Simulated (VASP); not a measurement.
The system is Cd3O4.

```
Cd O
1.0
     1.73883    1.00391   10.22049
    -1.73883    1.00391   10.22049
     0.00000   -2.00783   10.22049
Cd O
3 4
Cartesian
  0.0000 0.0000 0.0000
  0.0000 0.0000 17.5200
  0.0000 0.0000 13.1415
  0.0000 0.0000 26.2800
  0.0000 0.0000 4.3815
  0.0000 0.0000 21.9015
  0.0000 0.0000 8.7600
```

- Program: VASP 6.6.1
- Task: relaxation of cell and atoms
- Functional: PBE
- Potentials or basis: VASP PAW PBE potentials, release 64 (Cd, O)
- Cutoff: 800 eV
- k mesh: 6 × 6 × 6
- Occupations: gaussian, width 0.1 eV
- Spin: no spin polarisation

At the start: pressure -11.9 GPa; volume 15.29 Å³/atom.

Where does the relaxation end?

Over 14 steps the energy falls by 179.1 meV/atom and the volume is 13.66 Å³/atom (-10.7 %); space group R-3m (No. 166, to 0.1 Å) before and after.

Step by step:
| step | energy change (eV) | largest force (eV/Å) | pressure (GPa) | volume (Å³) |
| --- | --- | --- | --- | --- |
| 1 | 0.0000 | 1.3040 | -11.94 | 107.05 |
| 2 | -0.8851 | 1.0775 | 3.35 | 90.32 |
| 3 | -0.8861 | 1.0818 | 2.75 | 90.73 |
| 4 | -1.0926 | 0.5628 | 2.45 | 91.21 |
| 5 | -1.1884 | 0.5269 | 3.21 | 92.14 |
| 6 | -1.2033 | 0.2841 | 2.88 | 91.92 |
| 7 | -1.2162 | 0.2731 | -2.41 | 96.13 |
| 8 | -1.2290 | 0.1869 | -0.35 | 94.35 |
| 9 | -1.2362 | 0.1525 | -0.19 | 94.30 |
| 10 | -1.2433 | 0.1290 | 0.28 | 94.14 |
| 11 | -1.2489 | 0.0886 | 0.07 | 94.68 |
| 12 | -1.2532 | 0.0252 | -0.33 | 95.88 |
| 13 | -1.2508 | 0.0725 | 1.05 | 95.01 |
| 14 | -1.2537 | 0.0111 | 0.07 | 95.62 |

Final structure:
```
Cd O
1.0
     1.72567    0.99631    9.26926
    -1.72567    0.99631    9.26926
     0.00000   -1.99263    9.26926
Cd O
3 4
Direct
  0.00000 0.00000 0.00000
  0.56673 0.56673 0.56673
  0.43327 0.43327 0.43327
  0.86785 0.86785 0.86785
  0.13215 0.13215 0.13215
  0.71258 0.71258 0.71258
  0.28742 0.28742 0.28742
```

The PBE cell relaxation behind this (7 atoms in its input) needed 70 min of wall time on 8 MPI ranks of Intel Xeon Platinum 8259CL (Skylake/Cascade Lake). Command: `mpirun -np 8 vasp_std > vasp.out`. The host was shared with other jobs, which can slow a run.
